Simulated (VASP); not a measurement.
# Zn24H4CO25 in VASP: notebook

Zn24H4CO25 is run at these levels: PBE+D3(BJ); tasks: single point.

All numbers are computed with VASP 6.6.1; they aren't measurements. Logs are shortened: lines on timing, memory, paths and dates and some standing lists are left out, and cuts for length are marked.

## (1) The cell of the first run

The cell holds a slab with vacuum, 54 atoms: a = 9.750 Å, b = 10.414 Å, c = 19.253 Å, α = 90.00°, β = 90.00°, γ = 90.00°.

## (2) Single point, PBE+D3(BJ)

Input file INCAR:

```
PREC = Accurate
ENCUT = 520
EDIFF = 1E-6
ISMEAR = 0
SIGMA = 0.03
LREAL = Auto
LASPH = T
NELM = 120
ALGO = Normal
ISIF = 2
LWAVE = F
LCHARG = T
GGA = PE
IVDW = 12
LELF = T
LVHAR = T
NBANDS = 256
GGA_COMPAT = F
NELMDL = -8
```

Input file KPOINTS:

```
Automatic mesh
0
Gamma
  1 1 1
```

Input file POSCAR:

```
Zn24H4CO25
1.0
    9.7500000000      0.0000000000      0.0000000000
    0.0000000000     10.4140000000      0.0000000000
    0.0000000000      0.0000000000     19.2527770000
Zn O C H
24 25 1 4
Direct
    0.1666669744      0.0000000000      0.1298509820
    0.0000000000      0.2500000000      0.1785819781
    0.0005463590      0.0015197811      0.2828728552
    0.1671430769      0.2694624544      0.3111460752
    0.1666669744      0.5000000000      0.1298509820
    0.0000000000      0.7500000000      0.1785819781
   -0.0001497436      0.5017468792      0.2828016447
    0.1673176410      0.7686884963      0.3095883259
    0.5000000000      0.0000000000      0.1298509820
    0.3333330256      0.2500000000      0.1785819781
    0.3348347692      0.0004597657      0.2821857855
    0.4999175385      0.2697442865      0.3110382466
    0.5000000000      0.5000000000      0.1298509820
    0.3333330256      0.7500000000      0.1785819781
    0.3330845128      0.5031370271      0.2815047928
    0.5010616410      0.7617367966      0.3197954248
    0.8333330256      0.0000000000      0.1298509820
    0.6666669744      0.2500000000      0.1785819781
    0.6650083077      0.0003447283      0.2824839762
    0.8329733333      0.2679911657      0.3109910326
    0.8333330256      0.5000000000      0.1298509820
    0.6666669744      0.7500000000      0.1785819781
    0.6664041026      0.5028123680      0.2826617168
    0.8322044103      0.7690507970      0.3110501929
    0.1666669744      0.1885000000      0.1298509820
    0.0000000000      0.4385000000      0.1785819781
    0.0005308718      0.1905262147      0.2806779510
    0.1672386667      0.4460617438      0.3265817186
    0.1666669744      0.6885000000      0.1298509820
    0.0000000000      0.9385000000      0.1785819781
   -0.0005098462      0.6905835414      0.2806362428
    0.1675056410      0.9449603418      0.3265644224
    0.5000000000      0.1885000000      0.1298509820
    0.3333330256      0.4385000000      0.1785819781
    0.3334091282      0.1903243710      0.2805973912
    0.4990950769      0.4464009987      0.3268916998
    0.5000000000      0.6885000000      0.1298509820
    0.3333330256      0.9385000000      0.1785819781
    0.3342004103      0.6913874592      0.2795171315
    0.4996938462      0.9450027847      0.3266790552
    0.8333330256      0.1885000000      0.1298509820
    0.6666669744      0.4385000000      0.1785819781
    0.6660406154      0.1901793739      0.2805304918
    0.8329940513      0.4446149414      0.3259943747
    0.8333330256      0.6885000000      0.1298509820
    0.6666669744      0.9385000000      0.1785819781
    0.6664797949      0.6910702900      0.2796509304
    0.8331940513      0.9458608604      0.3260554049
    0.4892060513      0.7466893605      0.4300460136
    0.3788658462      0.6739357596      0.4608954334
    0.4746259487      0.8386026503      0.4371302903
    0.3870860513      0.6763721913      0.5177561138
    0.3898985641      0.5753242750      0.4419839798
    0.2782013333      0.7117588823      0.4450602633
```

Potentials or basis: VASP PAW PBE potentials, release 64 (Zn, O, C, H).

The run is started by

```bash
> cat potpaw_PBE.64/Zn/POTCAR potpaw_PBE.64/O/POTCAR potpaw_PBE.64/C/POTCAR potpaw_PBE.64/H/POTCAR > POTCAR
> mpirun -np 1 vasp_gam > vasp.out
```

OUTCAR:

```text
PREC = Accurate
   ENCUT = 520
   EDIFF = 1E-6
   ISMEAR = 0
   LREAL = Auto
   LASPH = T
   NELM = 120
   ISIF = 2
   GGA = PE
   IVDW = 12
   NELMDL = -8
 IVDW          = 12

 ion  position               nearest neighbor table
   1  0.167  0.000  0.130-  25 1.96  38 1.98  30 1.98
   2  0.000  0.250  0.179-  26 1.96  25 1.98  41 1.98  27 2.06  20 3.03   4 3.03
   3  0.001  0.002  0.283-  48 1.92  32 1.92  27 1.97  30 2.11   8 2.96  24 2.97
   4  0.167  0.269  0.311-  28 1.86  35 1.91  27 1.91   7 2.97  15 2.98  10 3.03   2 3.03
   5  0.167  0.500  0.130-  29 1.96  34 1.98  26 1.98
   6  0.000  0.750  0.179-  30 1.96  29 1.98  45 1.98  31 2.06   8 3.01  24 3.04
   7  1.000  0.502  0.283-  44 1.92  28 1.93  31 1.97  26 2.11   4 2.97  20 2.98
   8  0.167  0.769  0.310-  32 1.86  39 1.91  31 1.91  11 2.96   3 2.96  14 3.00   6 3.01
   9  0.500  0.000  0.130-  33 1.96  38 1.98  46 1.98
  10  0.333  0.250  0.179-  34 1.96  25 1.98  33 1.98  35 2.06   4 3.03  12 3.03
  11  0.335  0.000  0.282-  40 1.91  32 1.93  35 1.98  38 2.10   8 2.96
  12  0.500  0.270  0.311-  36 1.86  43 1.91  35 1.91  23 2.97  15 2.98  10 3.03  18 3.03
  13  0.500  0.500  0.130-  37 1.96  34 1.98  42 1.98
  14  0.333  0.750  0.179-  38 1.96  29 1.98  37 1.98  39 2.04   8 3.00
  15  0.333  0.503  0.282-  28 1.93  36 1.93  39 1.96  34 2.09   4 2.98  12 2.98
  16  0.501  0.762  0.320-  40 1.91  47 1.93  39 1.95  49 2.13  19 3.04
  17  0.833  0.000  0.130-  41 1.96  46 1.98  30 1.98
[... 23 lines left out ...]
  41  0.833  0.188  0.130-  17 1.96  18 1.98   2 1.98
  42  0.667  0.438  0.179-  18 1.96  21 1.98  13 1.98  23 2.11
  43  0.666  0.190  0.281-  20 1.91  12 1.91  19 1.98  18 2.06
  44  0.833  0.445  0.326-  20 1.86   7 1.92  23 1.92
  45  0.833  0.688  0.130-  21 1.96  22 1.98   6 1.98
  46  0.667  0.938  0.179-  22 1.96  17 1.98   9 1.98  19 2.10
  47  0.666  0.691  0.280-  24 1.91  16 1.93  23 1.96  22 2.04
  48  0.833  0.946  0.326-  24 1.86   3 1.92  19 1.93
  49  0.489  0.747  0.430-  51 0.98  50 1.44  16 2.13
  50  0.379  0.674  0.461-  53 1.09  52 1.10  54 1.10  49 1.44
  51  0.475  0.839  0.437-  49 0.98
  52  0.387  0.676  0.518-  50 1.10
  53  0.390  0.575  0.442-  50 1.09
  54  0.278  0.712  0.445-  50 1.10

  LATTYP: Found a simple orthorhombic cell.
 ALAT       =     9.7500000000
 B/A-ratio  =     1.0681025641
 C/A-ratio  =     1.9746437949

  Lattice vectors:

 A1 = (   9.7500000000,   0.0000000000,   0.0000000000)
 A2 = (   0.0000000000,  10.4140000000,   0.0000000000)
 A3 = (   0.0000000000,   0.0000000000,  19.2527770000)

Analysis of symmetry for initial positions (statically):
=====================================================================
 Subroutine PRICEL returns:
 Original cell was already a primitive cell.

 Routine SETGRP: Setting up the symmetry group for a
 simple orthorhombic supercell.

 Subroutine GETGRP returns: Found  1 space group operations
 (whereof  1 operations were pure point group operations)
 out of a pool of  8 trial point group operations.

The static configuration has the point symmetry C_1 .

Analysis of symmetry for dynamics (positions and initial velocities):
=====================================================================
 Subroutine PRICEL returns:
 Original cell was already a primitive cell.

 Routine SETGRP: Setting up the symmetry group for a
 simple orthorhombic supercell.

 Subroutine GETGRP returns: Found  1 space group operations
 (whereof  1 operations were pure point group operations)
 out of a pool of  8 trial point group operations.

The dynamic configuration has the point symmetry C_1 .

 Subroutine INISYM returns: Found  1 space group operations
 (whereof  1 operations are pure point group operations),
 and found     1 'primitive' translations

----------------------------------------------------------------------------------------

                                     Primitive cell

  volume of cell :    1954.8596

  direct lattice vectors                    reciprocal lattice vectors
[... 43 lines left out ...]
   PSTRESS=    0.0 pullay stress
   NELECT =     446.0000    total number of electrons
   NUPDOWN=      -1.0000    fix difference up-down
   EMIN   =  10.00;   EMAX   =-10.00  energy-range for DOS
   EFERMI =   0.00;   METHOD = LEGACY
   ISMEAR =     0;   SIGMA  =   0.03  broadening in eV -4-tet -1-fermi 0-gaus
   EFERMI_NEDOS =   21; number of points for ismear=-14 and -15
   IALGO  =     38    algorithm
   IMIX   =      4    mixing-type and parameters
     AMIX     =   0.40;   BMIX     =  1.00
     AMIX_MAG =   1.60;   BMIX_MAG =  1.00
  volume/ion in A,a.u.               =      36.20       244.30
  Fermi-wavevector in a.u.,A,eV,Ry     =   1.000341  1.890370 13.615098  1.000681
  Thomas-Fermi vector in A             =   2.132691
   LORBIT       =      0    0 simple, 1 ext, 2 COOP (PROOUT), +10 PAW based schemes
   GGA     = PE    functional components
   LHFCALC =     F    Hartree Fock is set to
   AEXX    =    0.0000 exact exchange contribution
   IVDW    =    12    specifies the selected vdW correction
   LEPSILON=     F    determine dielectric tensor
   LRPA    =     F    only Hartree local field effects (RPA)
 non-spin polarized calculation
 Gauss-broadening in eV      SIGMA  =   0.03
  energy-cutoff  :      520.00
  volume of cell :     1954.86
 maximum number of plane-waves:     26345
 NGX is ok and might be reduce to    80
   NGX = 37   NGY = 39   NGZ = 71

 number of electron     445.9999717 magnetization

 Free energy of the ion-electron system (eV)
  ---------------------------------------------------
  ext. energy  EPLUGINS =         0.00000000
  ---------------------------------------------------
  free energy    TOTEN  =      -231.72852050 eV

  energy without entropy =     -231.72852050  energy(sigma->0) =     -231.72852050

 E-fermi :  -2.8281     XC(G=0):  -4.0906

 val. band max:       -3.0280259587   @ k =   0.0000   0.0000   0.0000
 cond. band min:      -2.1799478267   @ k =   0.0000   0.0000   0.0000
 fundamental gap:      0.8480781320
 Fermi energy:        -2.8281131679

 k-point     1 :       0.0000    0.0000    0.0000
  band No.  band energies     occupation
      1     -24.6181      2.00000
      2     -21.2869      2.00000
      3     -21.1560      2.00000
      4     -21.0503      2.00000
      5     -21.0330      2.00000
      6     -20.9639      2.00000
[... 227 lines left out ...]
    234       1.1678      0.00000
    235       1.2872      0.00000
 [bands above 235 left out]

------------------------ aborting loop because EDIFF is reached ----------------------------------------

 Edisp (eV)   -7.30381

 E8    (eV) :    -2.8597

  FORCE on cell =-STRESS in cart. coord.  units (eV):
  Direction    XX          YY          ZZ          XY          YZ          ZX
  --------------------------------------------------------------------------------------
  -------------------------------------------------------------------------------------
  Total      11.73321     5.43663    -7.05448     0.13407    -3.10300    -0.03697
  in kB       9.61638     4.45579    -5.78176     0.10988    -2.54318    -0.03030
  external pressure =        2.76 kB  Pullay stress =        0.00 kB

 VOLUME and BASIS-vectors are now :
 -----------------------------------------------------------------------------
  energy-cutoff  :      520.00
  volume of cell :     1954.86
      direct lattice vectors                 reciprocal lattice vectors
     9.750000000  0.000000000  0.000000000     0.102564103  0.000000000  0.000000000
     0.000000000 10.414000000  0.000000000     0.000000000  0.096024582  0.000000000
     0.000000000  0.000000000 19.252777000     0.000000000  0.000000000  0.051940559

 POSITION                                       TOTAL-FORCE (eV/Angst)
 -----------------------------------------------------------------------------------
      1.62500      0.00000      2.49999         0.011433      0.980929      1.197809
      0.00000      2.60350      3.43820        -0.001226     -0.733330     -0.877186
      0.00533      0.01583      5.44609         0.001521      0.002471     -0.039120
      1.62964      2.80618      5.99043        -0.000493     -0.039401      0.037589
      1.62500      5.20700      2.49999        -0.017627      1.018166      1.177793
      0.00000      7.81050      3.43820        -0.023718     -0.745679     -0.902411
[... 46 lines left out ...]
      3.80151      5.99143      8.50942         0.003929     -0.019546     -0.007462
      2.71246      7.41226      8.56865        -0.019068      0.002249     -0.004759
 -----------------------------------------------------------------------------------
    total drift:                               -0.004827     -0.014020     -0.039962

  FREE ENERGIE OF THE ION-ELECTRON SYSTEM (eV)
  ---------------------------------------------------
  free  energy   TOTEN  =      -239.0323283707 eV

  energy  without entropy=     -239.0323283707  energy(sigma->0) =     -239.03232837
```

It took 17 min on 1 thread of Intel Xeon 6975P-C (Granite Rapids), shared host; peak memory 1.7 GiB.

What came out:

```yaml
Free_energy: -239.0323 eV
Largest_force: 1.576 eV/Å
Band_gap_on_the_k_mesh: 0.85 eV
Dispersion_energy_per_atom: -0.135 eV
```

Forces in eV/Å, atoms in the order of the input:
```
Zn   0.011  0.981  1.198
Zn  -0.001 -0.733 -0.877
Zn   0.002  0.002 -0.039
Zn   0.000 -0.039  0.038
Zn  -0.018  1.018  1.178
Zn  -0.024 -0.746 -0.902
Zn   0.001  0.002 -0.039
Zn  -0.003 -0.038  0.032
Zn   0.009  0.964  1.200
Zn   0.004 -0.757 -0.872
Zn  -0.004  0.006 -0.042
Zn  -0.002 -0.037  0.037
Zn   0.027  1.056  1.170
Zn   0.120 -0.718 -0.820
Zn   0.001 -0.002 -0.036
Zn   0.006 -0.036  0.042
Zn  -0.020  0.977  1.207
Zn  -0.002 -0.732 -0.870
Zn   0.004  0.002 -0.039
Zn   0.003 -0.041  0.038
Zn  -0.009  1.019  1.193
Zn  -0.095 -0.728 -0.799
Zn  -0.004  0.002 -0.038
Zn   0.001 -0.040  0.039
O   -0.002 -0.438  0.206
O    0.016  0.188 -0.563
O   -0.002 -0.030 -0.015
O    0.005  0.065  0.086
O   -0.038 -0.472  0.184
O    0.016  0.206 -0.566
O    0.001 -0.029 -0.013
O    0.000  0.062  0.086
O   -0.008 -0.438  0.201
O   -0.008  0.169 -0.589
O   -0.003 -0.028 -0.015
O   -0.007  0.062  0.086
O   -0.006 -0.495  0.136
O   -0.020  0.234 -0.629
O    0.010 -0.019 -0.014
O    0.001  0.035  0.083
O    0.010 -0.442  0.209
O   -0.013  0.176 -0.562
O    0.003 -0.034 -0.016
O    0.000  0.059  0.084
O    0.044 -0.469  0.176
O    0.007  0.232 -0.623
O   -0.007 -0.017 -0.022
O   -0.005  0.065  0.082
O    0.068 -0.008 -0.048
C   -0.071 -0.089  0.043
H    0.014  0.099  0.011
H    0.003 -0.006  0.019
H    0.004 -0.020 -0.007
H   -0.019  0.002 -0.005
```

Levels at points of the mesh, in eV from the valence-band top:
```csv
k point,band 219,band 220,band 221,band 222,band 223,band 224,band 225,band 226,band 227,band 228
"(0.00, 0.00, 0.00)",-0.59,-0.35,-0.34,-0.31,0.00,0.85,2.33,2.39,2.74,2.75
```

Caveat: the k points lie up to 0.64 Å⁻¹ apart.

## (3) Single point, PBE+D3(BJ)

Input file INCAR:

```
ALGO     = Normal         # electronic algorithm
EDIFF    = 1E-6           # SCF threshold, eV
ENCUT    = 520            # plane-wave cutoff, eV
GGA      = PE             # functional
GGA_COMPAT= False        
ISIF     = 2              # what is computed and relaxed
ISMEAR   = 0              # smearing method
IVDW     = 12             # dispersion correction
LASPH    = True           # aspherical terms in the spheres
LCHARG   = False          # write CHGCAR
LREAL    = Auto         
LWAVE    = False          # write WAVECAR
NBANDS   = 256            # bands
NELM     = 120            # most SCF steps
NELMDL   = -8           
PREC     = Accurate       # precision mode
SIGMA    = 0.03           # smearing width, eV
```

Input file KPOINTS:

```
k-points
0
Gamma
  1 1 1
```

Input file POSCAR:

```
Zn24H4CO25
1.0
    9.7500000000      0.0000000000      0.0000000000
    0.0000000000     10.4140000000      0.0000000000
    0.0000000000      0.0000000000     19.2527770000
Zn O C H
24 25 1 4
Direct
    0.1666669744      0.0000000000      0.1298509820
    0.0000000000      0.2500000000      0.1785819781
    0.0006910769      0.0011009218      0.2829403260
    0.1672216410      0.2687383330      0.3111261300
    0.1666669744      0.5000000000      0.1298509820
    0.0000000000      0.7500000000      0.1785819781
   -0.0000419487      0.5018563472      0.2827223314
    0.1671768205      0.7684612061      0.3106445371
    0.5000000000      0.0000000000      0.1298509820
    0.3333330256      0.2500000000      0.1785819781
    0.3347500513      0.0003041099      0.2821075110
    0.5001684103      0.2698988861      0.3109125504
    0.5000000000      0.5000000000      0.1298509820
    0.3333330256      0.7500000000      0.1785819781
    0.3330450256      0.5025551181      0.2820082007
    0.5016019487      0.7580358172      0.3193588644
    0.8333330256      0.0000000000      0.1298509820
    0.6666669744      0.2500000000      0.1785819781
    0.6659462564      0.0003679662      0.2818998007
    0.8333467692      0.2676610332      0.3111406734
    0.8333330256      0.5000000000      0.1298509820
    0.6666669744      0.7500000000      0.1785819781
    0.6675801026      0.5023737277      0.2823478919
    0.8325042051      0.7688559631      0.3118349109
    0.1666669744      0.1885000000      0.1298509820
    0.0000000000      0.4385000000      0.1785819781
    0.0005930256      0.1900433071      0.2805568256
    0.1670014359      0.4453504897      0.3262230690
    0.1666669744      0.6885000000      0.1298509820
    0.0000000000      0.9385000000      0.1785819781
   -0.0002423590      0.6907652199      0.2807850005
    0.1677926154      0.9450241022      0.3267265808
    0.5000000000      0.1885000000      0.1298509820
    0.3333330256      0.4385000000      0.1785819781
    0.3338144615      0.1900499328      0.2806111035
    0.5000382564      0.4465819090      0.3261929435
    0.5000000000      0.6885000000      0.1298509820
    0.3333330256      0.9385000000      0.1785819781
    0.3340219487      0.6912202804      0.2801678428
    0.5003597949      0.9442101978      0.3259818051
    0.8333330256      0.1885000000      0.1298509820
    0.6666669744      0.4385000000      0.1785819781
    0.6663210256      0.1900349529      0.2805267001
    0.8335563077      0.4442535049      0.3261076052
    0.8333330256      0.6885000000      0.1298509820
    0.6666669744      0.9385000000      0.1785819781
    0.6678722051      0.6906548877      0.2791283564
    0.8332465641      0.9458503937      0.3262141352
    0.5253608205      0.7811972345      0.4290799192
    0.4233812308      0.7398959094      0.4781631761
    0.5130386667      0.8731927213      0.4167030554
    0.4492337436      0.7749334550      0.5303866554
    0.4242195897      0.6347294027      0.4779969144
    0.3205258462      0.7742445746      0.4637199610
```

Potentials or basis: VASP PAW PBE potentials, release 64 (Zn, O, C, H).

The run is started by

```bash
> cat potpaw_PBE.64/Zn/POTCAR potpaw_PBE.64/O/POTCAR potpaw_PBE.64/C/POTCAR potpaw_PBE.64/H/POTCAR > POTCAR
> mpirun -np 1 vasp_gam > vasp.out
```

It took 37 min on 1 thread of Intel Xeon Platinum 8488C (Sapphire Rapids), shared host; peak memory 1.7 GiB.

It converged, with:

| Property | Result |
| --- | --- |
| Free energy | -239.0091 eV |
| Largest force | 1.573 eV/Å |
| Band gap on the k mesh | 0.85 eV |
| Dispersion energy per atom | -0.135 eV |

Forces on the atoms (eV/Å):
```
Zn   0.000  0.989  1.196
Zn  -0.001 -0.730 -0.873
Zn   0.003  0.002 -0.039
Zn  -0.002 -0.040  0.038
Zn  -0.010  1.005  1.184
Zn  -0.029 -0.749 -0.877
Zn   0.000  0.003 -0.039
Zn  -0.001 -0.037  0.035
Zn   0.006  0.976  1.192
Zn   0.002 -0.744 -0.868
Zn  -0.001  0.004 -0.039
Zn   0.000 -0.040  0.036
Zn   0.016  1.041  1.179
Zn   0.104 -0.732 -0.798
Zn   0.004  0.001 -0.038
Zn   0.006 -0.021  0.038
Zn  -0.005  0.983  1.199
Zn   0.001 -0.727 -0.870
Zn  -0.001  0.004 -0.038
Zn   0.001 -0.041  0.038
Zn  -0.005  1.021  1.184
Zn  -0.072 -0.732 -0.826
Zn  -0.004  0.000 -0.037
Zn   0.003 -0.038  0.041
O    0.003 -0.447  0.206
O    0.011  0.188 -0.575
O    0.000 -0.031 -0.014
O    0.002  0.064  0.084
O   -0.021 -0.461  0.201
O    0.016  0.202 -0.567
O   -0.001 -0.031 -0.015
O    0.000  0.064  0.087
O   -0.004 -0.449  0.200
O   -0.008  0.176 -0.591
O   -0.002 -0.031 -0.016
O    0.000  0.062  0.084
O   -0.020 -0.479  0.153
O   -0.011  0.218 -0.613
O    0.005 -0.019 -0.019
O    0.000  0.025  0.079
O    0.006 -0.449  0.208
O    0.000  0.165 -0.596
O    0.003 -0.029 -0.016
O    0.000  0.061  0.085
O    0.053 -0.467  0.168
O    0.004  0.229 -0.640
O   -0.008 -0.020 -0.020
O   -0.001  0.065  0.083
O    0.052 -0.011 -0.050
C   -0.070 -0.052  0.081
H    0.019  0.057 -0.004
H   -0.011  0.007  0.016
H   -0.008 -0.014 -0.002
H   -0.024  0.012 -0.015
```

Levels at points of the mesh, in eV from the valence-band top:
```csv
k point,band 220,band 221,band 222,band 223,band 224,band 225,band 226,band 227
"(0.00, 0.00, 0.00)",-0.35,-0.35,-0.31,0.00,0.85,2.33,2.40,2.75
```

Caveat: the k points lie up to 0.64 Å⁻¹ apart.
